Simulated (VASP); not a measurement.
# HgSe (F-43m) in VASP: notebook

HgSe is run at these levels: b88 exchange, pbe correlation, PBE+D4; tasks: elastic constants.

Everything below comes from runs of VASP 6.6.1. Logs are shortened: lines on timing, memory, paths and dates and some standing lists are left out, and cuts for length are marked.

## 1. The cell of the first run

The structure is cubic, space group F-43m (No. 216). Conventional cell: a = 6.078 Å, b = 6.078 Å, c = 6.078 Å, α = 90.00°, β = 90.00°, γ = 90.00°. Within 3.5 Å of Hg (site symmetry -43m) lie 4 Se at 2.63 Å. Within 3.5 Å of Se (site symmetry -43m) lie 4 Hg at 2.63 Å.

## 2. Elastic constants, b88 exchange, pbe correlation

File INCAR:

```
PREC     = Accurate       # precision mode
ENCUT    = 500            # plane-wave cutoff, eV
EDIFF    = 1E-8           # SCF threshold, eV
ISMEAR   = -1             # smearing method
SIGMA    = 0.05           # smearing width, eV
LREAL    = False          # projectors in reciprocal space
LASPH    = True           # aspherical terms in the spheres
NELM     = 120            # most SCF steps
ALGO     = Normal         # electronic algorithm
ISIF     = 3              # what is computed and relaxed
LWAVE    = False          # write WAVECAR
LCHARG   = False          # write CHGCAR
GGA      = LIBXC          # functional
LIBXC1   = GGA_X_B88    
LIBXC2   = GGA_C_PBE    
IBRION   = 6              # ionic algorithm
NFREE    = 2            
POTIM    = 0.015          # step
NSW      = 1              # ionic steps
GGA_COMPAT= False
```

File KPOINTS:

```
regular mesh
0
Gamma
  6 6 6
```

File POSCAR:

```
HgSe
1.0
    0.0000000000      3.0390000000      3.0390000000
    3.0390000000      0.0000000000      3.0390000000
    3.0390000000      3.0390000000      0.0000000000
Hg Se
1 1
Direct
    0.0000000000      0.0000000000      0.0000000000
    0.2500000000      0.2500000000      0.2500000000
```

Potentials or basis: VASP PAW PBE potentials, release 64 (Hg, Se).

Run with:

```bash
$ cat potpaw_PBE.64/Hg/POTCAR potpaw_PBE.64/Se/POTCAR > POTCAR
$ mpirun -np 1 vasp_std > vasp.out
```

OUTCAR:

```text
PREC = Accurate
   ENCUT = 500
   EDIFF = 1E-8
   ISMEAR = -1
   LREAL = False
   LASPH = True
   NELM = 120
   ISIF = 3
   GGA = LIBXC
   IBRION = 6
   NFREE = 2
   POTIM = 0.015
   NSW = 1

 ion  position               nearest neighbor table
   1  0.000  0.000  0.000-   2 2.63   2 2.63   2 2.63   2 2.63
   2  0.250  0.250  0.250-   1 2.63   1 2.63   1 2.63   1 2.63

  LATTYP: Found a face centered cubic cell.
 ALAT       =     6.0780000000

  Lattice vectors:

 A1 = (   0.0000000000,   3.0390000000,   3.0390000000)
 A2 = (   3.0390000000,   0.0000000000,   3.0390000000)
 A3 = (   3.0390000000,   3.0390000000,   0.0000000000)

Analysis of symmetry for initial positions (statically):
=====================================================================
 Subroutine PRICEL returns:
 Original cell was already a primitive cell.

 Routine SETGRP: Setting up the symmetry group for a
 face centered cubic supercell.

 Subroutine GETGRP returns: Found 24 space group operations
 (whereof 24 operations were pure point group operations)
 out of a pool of 48 trial point group operations.

The static configuration has the point symmetry T_d .

Analysis of symmetry for dynamics (positions and initial velocities):
=====================================================================
 Subroutine PRICEL returns:
 Original cell was already a primitive cell.

 Routine SETGRP: Setting up the symmetry group for a
 face centered cubic supercell.

 Subroutine GETGRP returns: Found 24 space group operations
 (whereof 24 operations were pure point group operations)
 out of a pool of 48 trial point group operations.

The dynamic configuration has the point symmetry T_d .

 Subroutine INISYM returns: Found 24 space group operations
 (whereof 24 operations are pure point group operations),
 and found     1 'primitive' translations

----------------------------------------------------------------------------------------

                                     Primitive cell

  volume of cell :      56.1335

  direct lattice vectors                    reciprocal lattice vectors
     0.000000000  3.039000000  3.039000000    -0.164527805  0.164527805  0.164527805
     3.039000000  0.000000000  3.039000000     0.164527805 -0.164527805  0.164527805
     3.039000000  3.039000000  0.000000000     0.164527805  0.164527805 -0.164527805

  length of vectors
     4.297795016  4.297795016  4.297795016     0.284970518  0.284970518  0.284970518

  position of ions in fractional coordinates (direct lattice)
     0.000000000  0.000000000  0.000000000
     0.250000000  0.250000000  0.250000000

  ion indices of the primitive-cell ions
   primitive index   ion index
                 1           1
                 2           2

----------------------------------------------------------------------------------------

 KPOINTS: regular mesh

Automatic generation of k-mesh.
 Grid dimensions read from file:
 generate k-points for:    6    6    6

 Generating k-lattice:

  Cartesian coordinates                     Fractional coordinates (reciprocal lattice)
    -0.027421301  0.027421301  0.027421301     0.166666667  0.000000000  0.000000000
     0.027421301 -0.027421301  0.027421301     0.000000000  0.166666667  0.000000000
[... 98 lines left out ...]

------------------------ aborting loop because EDIFF is reached ----------------------------------------

  FORCE on cell =-STRESS in cart. coord.  units (eV):
  Direction    XX          YY          ZZ          XY          YZ          ZX
  --------------------------------------------------------------------------------------
  -------------------------------------------------------------------------------------
  Total        1.7390184      1.7390184      1.7390184     -0.0000000      0.0000000      0.0000000
  in kB       49.6355303     49.6355303     49.6355303     -0.0000000      0.0000000      0.0000000
  external PRESSURE =      49.6355303 kB  Pullay stress =       0.0000000 kB
[... 89 lines left out ...]
  FREE ENERGIE OF THE ION-ELECTRON SYSTEM (eV)
  ---------------------------------------------------
  free  energy   TOTEN  =        -3.6590434482 eV

  energy  without entropy=       -3.6580941430  energy(sigma->0) =       -3.65856880

[... ionic steps 4 to 14 ...]

--------------------------------------- Ionic step       15  -------------------------------------------

 number of electron      18.0000003 magnetization

------------------------ aborting loop because EDIFF is reached ----------------------------------------
[... 67 lines left out ...]
--------------------------------------- Ionic step       17  -------------------------------------------

 number of electron      18.0000003 magnetization

 Free energy of the ion-electron system (eV)
  ---------------------------------------------------
  ext. energy  EPLUGINS =         0.00000000
  ---------------------------------------------------
  free energy    TOTEN  =        -3.68753258 eV

  energy without entropy =       -3.68653885  energy(sigma->0) =       -3.68703571

 E-fermi :   1.7585     XC(G=0):  -9.0678

 val. band max:        1.7218611358   @ k =   0.0000   0.0000   0.0000
 cond. band min:       2.5392764661   @ k =   0.0000   0.1667   0.0000
 fundamental gap:      0.8174153302
 Fermi energy:         1.7585236248

 k-point     1 :       0.0000    0.0000    0.0000
  band No.  band energies     occupation
      1     -11.7640      2.00000
      2      -5.4862      2.00000
      3      -5.4694      2.00000
      4      -5.4524      2.00000
      5      -4.7242      2.00000
      6      -4.7239      2.00000
      7       0.7765      2.00000
      8       1.7197      1.37021
      9       1.7217      1.35207
     10       1.7219      1.35104
     11       7.2058      0.00000
     12       7.2138      0.00000
     13       7.2230      0.00000
[... 354 lines left out ...]
  band No.  band energies     occupation
      1     -11.2496      2.00000
      2      -5.2878      2.00000
      3      -5.2320      2.00000
      4      -4.8075      2.00000
      5      -4.6700      2.00000
      6      -4.4583      2.00000
      7      -3.4222      2.00000
      8      -0.1793      2.00000
      9       0.3807      2.00000
     10       3.9217      0.00000
     11       7.0128      0.00000
     12       8.6029      0.00000
     13       8.6758      0.00000

 [... further k-points ...]
[... 5 lines left out ...]
  --------------------------------------------------------------------------------------
  -------------------------------------------------------------------------------------
  Total        1.7390786      1.7414614      1.7414614     -0.0000000      0.1026405      0.0000000
  in kB       49.6372493     49.7052598     49.7052598     -0.0000000      2.9295934      0.0000000
  external PRESSURE =      49.6825896 kB  Pullay stress =       0.0000000 kB
[... 17 lines left out ...]
  FREE ENERGIE OF THE ION-ELECTRON SYSTEM (eV)
  ---------------------------------------------------
  free  energy   TOTEN  =        -3.6875325808 eV

  energy  without entropy=       -3.6865388460  energy(sigma->0) =       -3.68703571

 INTERNAL STRAIN TENSORS FROM STRAINED CELLS
 ============================================

 INTERNAL STRAIN TENSOR FOR ION    1 for displacements in x,y,z  (eV/Angst):
          X           Y           Z          XY          YZ          ZX
  --------------------------------------------------------------------------------
  x    -0.00000     0.00000     0.00000     0.00000     6.84858     0.00000
  y     0.00000     0.00000     0.00000     0.00000     0.00000     6.84853
  z     0.00000     0.00000     0.00000     6.84917    -0.00000     0.00000

 INTERNAL STRAIN TENSORS FROM DISPLACED ATOMS
 ============================================

 INTERNAL STRAIN TENSOR FOR ION    1 for displacements in x,y,z  (eV/Angst):
          X           Y           Z          XY          YZ          ZX
  --------------------------------------------------------------------------------
  x    -0.00000     0.00000     0.00000    -0.00000     6.84150    -0.00000
  y     0.00000    -0.00000     0.00000     0.00000    -0.00000     6.84150
  z     0.00000     0.00000    -0.00000     6.84150    -0.00000    -0.00000

 INTERNAL STRAIN TENSOR FOR ION    2 for displacements in x,y,z  (eV/Angst):
          X           Y           Z          XY          YZ          ZX
  --------------------------------------------------------------------------------
  x     0.00000    -0.00000    -0.00000     0.00000    -6.83848     0.00000
  y     0.00000    -0.00000     0.00000    -0.00000     0.00000    -6.83848
  z    -0.00000    -0.00000     0.00000    -6.83848     0.00000     0.00000

 Eigenvectors and eigenvalues of the dynamical matrix
 ----------------------------------------------------

   1 f  =    4.177780 THz    26.249767 2PiTHz  139.355744 cm-1    17.277902 meV
             X         Y         Z           dx          dy          dz
      0.000000  0.000000  0.000000     0.528141   -0.060427    0.000000
      1.519500  1.519500  1.519500    -0.841514    0.096281    0.000000
[... 21 lines left out ...]
   6 f/i=    0.000607 THz     0.003814 2PiTHz    0.020247 cm-1     0.002510 meV
             X         Y         Z           dx          dy          dz
      0.000000  0.000000  0.000000    -0.505224    0.679826    0.000000
      1.519500  1.519500  1.519500    -0.317083    0.426665    0.000000

--------------------------------------------------------------------------------------------------------

 ELASTIC MODULI CONTR FROM IONIC RELAXATION (kBar)
 Direction    XX          YY          ZZ          XY          YZ          ZX
 --------------------------------------------------------------------------------
 XX          -0.0000      0.0000      0.0000     -0.0000      0.0000     -0.0000
 YY           0.0000     -0.0000      0.0000     -0.0000     -0.0000      0.0000
 ZZ           0.0000      0.0000     -0.0000      0.0000     -0.0000     -0.0000
 XY          -0.0000     -0.0000      0.0000   -329.9832      0.0000      0.0000
 YZ           0.0000     -0.0000     -0.0000      0.0000   -329.9832      0.0000
 ZX          -0.0000      0.0000     -0.0000      0.0000      0.0000   -329.9832
 --------------------------------------------------------------------------------

 TOTAL ELASTIC MODULI (kBar)
 Direction    XX          YY          ZZ          XY          YZ          ZX
 --------------------------------------------------------------------------------
 XX         669.5670    582.3859    582.3859     -0.0000      0.0000     -0.0000
 YY         582.3859    669.5670    582.3859     -0.0000     -0.0000      0.0000
 ZZ         582.3859    582.3859    669.5670      0.0000     -0.0000      0.0000
 XY          -0.0000     -0.0000      0.0000    168.3310      0.0000     -0.0000
 YZ           0.0000     -0.0000     -0.0000      0.0000    168.3310      0.0000
 ZX          -0.0000      0.0000      0.0000     -0.0000      0.0000    168.3310
 --------------------------------------------------------------------------------
```

It took 13 min on 1 thread of Intel Xeon 8259CL, shared host; peak memory 0.25 GiB.

What came out:

| Property | Result |
| --- | --- |
| Elastic constants C11, C12, C44 | 72, 63, 17 GPa |
| Voigt bulk modulus | 66 GPa |
| Highest phonon frequency at Γ, LO-TO splitting left out | 139 cm⁻¹ |

Phonon frequencies in cm⁻¹ (negative: imaginary):
| q point | frequencies |
| --- | --- |
| (0.000, 0.000, 0.000) | 0 0 0 139 139 139 |

Elastic tensor in Voigt notation (GPa, in the Cartesian axes of the cell as first typed):
```
72 63 63  0  0  0
63 72 63  0  0  0
63 63 72  0  0  0
 0  0  0 17  0  0
 0  0  0  0 17  0
 0  0  0  0  0 17
```

Clamped-ion elastic tensor (GPa):
```
72 63 63  0  0  0
63 72 63  0  0  0
63 63 72  0  0  0
 0  0  0 50  0  0
 0  0  0  0 50  0
 0  0  0  0  0 50
```

Note on the elastic constants: the cell is under a pressure of 5.0 GPa, the mean of the first three numbers on OUTCAR's first "in kB" line. By the convention of its IBRION = 6 tables, VASP leaves the pressure out of the nine constants of the upper-left block (C11, C12, …, C33). The slopes of stress against strain, which give the moduli and decide stability, include it. So 5.0 GPa was added to those nine, and the others, such as C44, are unchanged. That makes C11 72 GPa in place of 67, and the Voigt bulk modulus 66 GPa in place of 61. The table in the OUTCAR excerpt is as VASP printed it.

Caveat: the cell is under stress, which shifts elastic constants; the PAW data sets were made with another functional, which shifts forces and pressure a little; spin-orbit coupling is left out, which moves the levels of the heavy elements.

## 3. Elastic constants, PBE+D4

File INCAR:

```
SYSTEM = HgSe
PREC     = Accurate       ! precision mode
ENCUT    = 500            ! plane-wave cutoff, eV
EDIFF    = 1E-8           ! SCF threshold, eV
ISMEAR   = 0              ! smearing method
SIGMA    = 0.1            ! smearing width, eV
LREAL    = .False.        ! projectors in reciprocal space
LASPH    = .True.         ! aspherical terms in the spheres
NELM     = 120            ! most SCF steps
ALGO     = Normal         ! electronic algorithm
ISIF     = 3              ! what is computed and relaxed
LWAVE    = .False.        ! write WAVECAR
LCHARG   = .False.        ! write CHGCAR
GGA      = PE             ! functional
IVDW     = 13             ! dispersion correction
NBANDS   = 16             ! bands
IBRION   = 6              ! ionic algorithm
NFREE    = 2            
POTIM    = 0.015          ! step
NSW      = 1              ! ionic steps
GGA_COMPAT= .False.
```

File KPOINTS:

```
Automatic mesh
0
Gamma
  6 6 6
  0 0 0
```

POSCAR is that of step 2.

Potentials or basis: VASP PAW PBE potentials, release 64 (Hg, Se).

Run with:

```bash
$ cat potpaw_PBE.64/Hg/POTCAR potpaw_PBE.64/Se/POTCAR > POTCAR
$ mpirun -np 1 vasp_std > vasp.out
```

OUTCAR:

```text
SYSTEM = HgSe
   PREC = Accurate
   ENCUT = 500
   EDIFF = 1E-8
   ISMEAR = 0
   LREAL = .False.
   LASPH = .True.
   NELM = 120
   ISIF = 3
   GGA = PE
   IVDW = 13
   IBRION = 6
   NFREE = 2
   POTIM = 0.015
   NSW = 1

 ion  position               nearest neighbor table
   1  0.000  0.000  0.000-   2 2.63   2 2.63   2 2.63   2 2.63
   2  0.250  0.250  0.250-   1 2.63   1 2.63   1 2.63   1 2.63

  LATTYP: Found a face centered cubic cell.
 ALAT       =     6.0780000000

  Lattice vectors:

 A1 = (   0.0000000000,   3.0390000000,   3.0390000000)
 A2 = (   3.0390000000,   0.0000000000,   3.0390000000)
 A3 = (   3.0390000000,   3.0390000000,   0.0000000000)

Analysis of symmetry for initial positions (statically):
=====================================================================
 Subroutine PRICEL returns:
 Original cell was already a primitive cell.

 Routine SETGRP: Setting up the symmetry group for a
 face centered cubic supercell.

 Subroutine GETGRP returns: Found 24 space group operations
 (whereof 24 operations were pure point group operations)
 out of a pool of 48 trial point group operations.

The static configuration has the point symmetry T_d .

Analysis of symmetry for dynamics (positions and initial velocities):
=====================================================================
 Subroutine PRICEL returns:
 Original cell was already a primitive cell.
[... 822 lines left out ...]

 [... further k-points ...]

------------------------ aborting loop because EDIFF is reached ----------------------------------------

  DFT-D4 for vdW energy calculation

  Edisp (eV):   -0.69708
[... 25 lines left out ...]
  FREE ENERGIE OF THE ION-ELECTRON SYSTEM (eV)
  ---------------------------------------------------
  free  energy   TOTEN  =        -4.6986965282 eV

  energy  without entropy=       -4.6979819001  energy(sigma->0) =       -4.69833921

 INTERNAL STRAIN TENSORS FROM STRAINED CELLS
 ============================================

 INTERNAL STRAIN TENSOR FOR ION    1 for displacements in x,y,z  (eV/Angst):
          X           Y           Z          XY          YZ          ZX
  --------------------------------------------------------------------------------
  x     0.00000    -0.00000    -0.00000     0.00000     6.94682     0.00000
  y     0.00000    -0.00000     0.00000     0.00000     0.00000     6.94681
  z     0.00000    -0.00000     0.00000     6.94703     0.00000     0.00000

 INTERNAL STRAIN TENSORS FROM DISPLACED ATOMS
 ============================================

 INTERNAL STRAIN TENSOR FOR ION    1 for displacements in x,y,z  (eV/Angst):
          X           Y           Z          XY          YZ          ZX
  --------------------------------------------------------------------------------
  x    -0.00000    -0.00000    -0.00000    -0.00000     6.94166    -0.00000
  y     0.00000     0.00000     0.00000     0.00000    -0.00000     6.94166
  z    -0.00000    -0.00000    -0.00000     6.94166    -0.00000    -0.00000

 INTERNAL STRAIN TENSOR FOR ION    2 for displacements in x,y,z  (eV/Angst):
          X           Y           Z          XY          YZ          ZX
  --------------------------------------------------------------------------------
  x    -0.00000    -0.00000    -0.00000    -0.00000    -6.96042     0.00000
  y    -0.00000    -0.00000    -0.00000     0.00000    -0.00000    -6.96042
  z    -0.00000    -0.00000    -0.00000    -6.96042     0.00000    -0.00000

 Eigenvectors and eigenvalues of the dynamical matrix
 ----------------------------------------------------

   1 f  =    4.171803 THz    26.212211 2PiTHz  139.156368 cm-1    17.253183 meV
             X         Y         Z           dx          dy          dz
      0.000000  0.000000  0.000000     0.000000    0.000000   -0.531694
      1.519500  1.519500  1.519500     0.000000    0.000000    0.846936
[... 21 lines left out ...]
   6 f/i=    0.001134 THz     0.007128 2PiTHz    0.037841 cm-1     0.004692 meV
             X         Y         Z           dx          dy          dz
      0.000000  0.000000  0.000000     0.484945   -0.694355    0.000000
      1.519500  1.519500  1.519500     0.304441   -0.435906    0.000000

--------------------------------------------------------------------------------------------------------

 ELASTIC MODULI CONTR FROM IONIC RELAXATION (kBar)
 Direction    XX          YY          ZZ          XY          YZ          ZX
 --------------------------------------------------------------------------------
 XX          -0.0000     -0.0000     -0.0000     -0.0000     -0.0000     -0.0000
 YY          -0.0000     -0.0000     -0.0000     -0.0000     -0.0000     -0.0000
 ZZ          -0.0000     -0.0000     -0.0000     -0.0000     -0.0000     -0.0000
 XY          -0.0000     -0.0000     -0.0000   -341.7201      0.0000     -0.0000
 YZ          -0.0000     -0.0000     -0.0000      0.0000   -341.7201      0.0000
 ZX          -0.0000     -0.0000     -0.0000     -0.0000      0.0000   -341.7201
 --------------------------------------------------------------------------------

 TOTAL ELASTIC MODULI (kBar)
 Direction    XX          YY          ZZ          XY          YZ          ZX
 --------------------------------------------------------------------------------
 XX         650.4646    571.0005    571.0005     -0.0000     -0.0000     -0.0000
 YY         571.0005    650.4646    571.0005     -0.0000     -0.0000     -0.0000
 ZZ         571.0005    571.0005    650.4646     -0.0000     -0.0000     -0.0000
 XY          -0.0000     -0.0000     -0.0000    160.2752      0.0000     -0.0000
 YZ          -0.0000     -0.0000     -0.0000      0.0000    160.2752      0.0000
 ZX          -0.0000     -0.0000     -0.0000     -0.0000      0.0000    160.2752
 --------------------------------------------------------------------------------
```

It took 6.1 min on 1 thread of Intel Xeon 8259CL, shared host; peak memory 0.26 GiB.

Results:

* Elastic constants C11, C12, C44: 68, 60, 16 GPa
* Voigt bulk modulus: 63 GPa
* Highest phonon frequency at Γ, LO-TO splitting left out: 139 cm⁻¹
* Dispersion energy per atom: -0.349 eV

Phonon frequencies in cm⁻¹ (negative: imaginary):
| q point | frequencies |
| --- | --- |
| (0.000, 0.000, 0.000) | 0 0 0 139 139 139 |

Elastic tensor in Voigt notation (GPa, in the Cartesian axes of the cell as first typed):
```
68 60 60  0  0  0
60 68 60  0  0  0
60 60 68  0  0  0
 0  0  0 16  0  0
 0  0  0  0 16  0
 0  0  0  0  0 16
```

Clamped-ion elastic tensor (GPa):
```
68 60 60  0  0  0
60 68 60  0  0  0
60 60 68  0  0  0
 0  0  0 50  0  0
 0  0  0  0 50  0
 0  0  0  0  0 50
```

Note on the elastic constants: here the cell is under a pressure of 2.9 GPa, so 2.9 GPa was added to the nine constants of the upper-left block (C11, C12, …, C33). That makes C11 68 GPa in place of 65, and the Voigt bulk modulus 63 GPa in place of 60. The table in the OUTCAR excerpt is as VASP printed it.

Caveat: the cell is under stress, which shifts elastic constants; spin-orbit coupling is left out, which moves the levels of the heavy elements.
